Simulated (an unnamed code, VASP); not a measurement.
# Two plane-wave programs on Ca8CO

```xyz
10
Lattice="7.8132 0.0000 0.0000 0.0000 7.8132 0.0000 0.0000 0.0000 20.6094" Properties=species:S:1:pos:R:3 pbc="T T T"
Ca    1.9533    1.9533    4.0000
Ca    1.9533    5.8599    4.0000
Ca    5.8599    1.9533    4.0000
Ca    5.8599    5.8599    4.0000
Ca    0.0000    0.0000    6.6094
Ca    0.0000    3.9066    6.6094
Ca    3.9066    0.0000    6.6094
Ca    3.9066    3.9066    6.6094
C     0.0000    0.0000    9.2694
O     0.4101    0.4101   10.2740
```

Alike in both runs: task single point; functional PBE; k mesh 4 × 4 × 1; occupations gaussian, width 0.1 eV; no spin polarisation.

|  | VASP | unnamed code |
| --- | --- | --- |
| version | VASP 6.6.1 | unnamed code |
| potentials or method | VASP PAW PBE potentials, release 64 (Ca_sv, C, O) | scalar-relativistic, plane waves, PAW |
| plane-wave cutoff (eV) | 520 | 420 |
| valence electrons in the cell | 90 | 90 |

|  | VASP | unnamed code | unnamed code less VASP |
| --- | --- | --- | --- |
| gap on the k mesh at the Fermi level (eV) | none | none | - |
| rms of the force components (eV/Å) | 0.100 | 0.240 | +0.1394 |

Atom by atom the forces differ by 0.207 eV/Å (rms over components). A gap of «none» marks a metal or a gap that the smearing closes. One of these differences is far larger than is usual between the two programs; its cause wasn't traced. The functional is the same, so the differences come from potentials, cutoffs and numerics.

Noted on VASP's run: the standard files for N, O and F lose accuracy on very short bonds.

Run times:

- unnamed code: 12 s of wall time on 4 threads of an Arm Neoverse V1, started by `dft run input.yaml --threads 4 --pin off --max-ram 12288MiB --backend cpu --events-out ev --progress --plain --runs-dir out`.

Each time is that of a single run on a host shared with other jobs, which can slow it. A run may also have computed things that aren't shown. The unnamed code was a development build.
